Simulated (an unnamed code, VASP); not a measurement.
Au2BrCl in VASP and in the unnamed code

```xyz
4
Lattice="2.0209 1.1668 6.5272 -2.0209 1.1668 6.5272 0.0000 -2.3335 6.5272" Properties=species:S:1:pos:R:3 pbc="T T T"
Au    0.0000    0.0000    4.9237
Au    0.0000    0.0000   14.6581
Br    0.0000    0.0000    9.7909
Cl    0.0000    0.0000    0.0000
```

Alike in both runs: functional PBE; k mesh 12 × 12 × 12; occupations gaussian, width 0.1 eV; no spin polarisation.

The unnamed code relaxed the structure, and its values are those at the end. VASP's run is a single point on that final structure, the one shown.

|  | VASP | unnamed code |
| --- | --- | --- |
| version | VASP 6.6.1 | unnamed code |
| potentials or method | VASP PAW PBE potentials, release 64 (Au, Br, Cl) | scalar-relativistic, plane waves, PAW |
| plane-wave cutoff (eV) | 520 | 420 |
| valence electrons in the cell | 36 | 52 |

VASP gave:

- gap on the k mesh at the Fermi level (eV): none
- pressure (GPa): -0.1

What did the unnamed code give for the same quantities?

gap on the k mesh at the Fermi level (eV): none; pressure (GPa): 0.0.

A gap of «none» marks a metal or a gap that the smearing closes. With one functional, cell and mesh, what is left measures potentials, basis and numerics. VASP's potentials hold 36 valence electrons a cell and the unnamed code's 52, so a difference there can come from the potentials and not from the codes.

Neither program's run includes spin-orbit coupling.
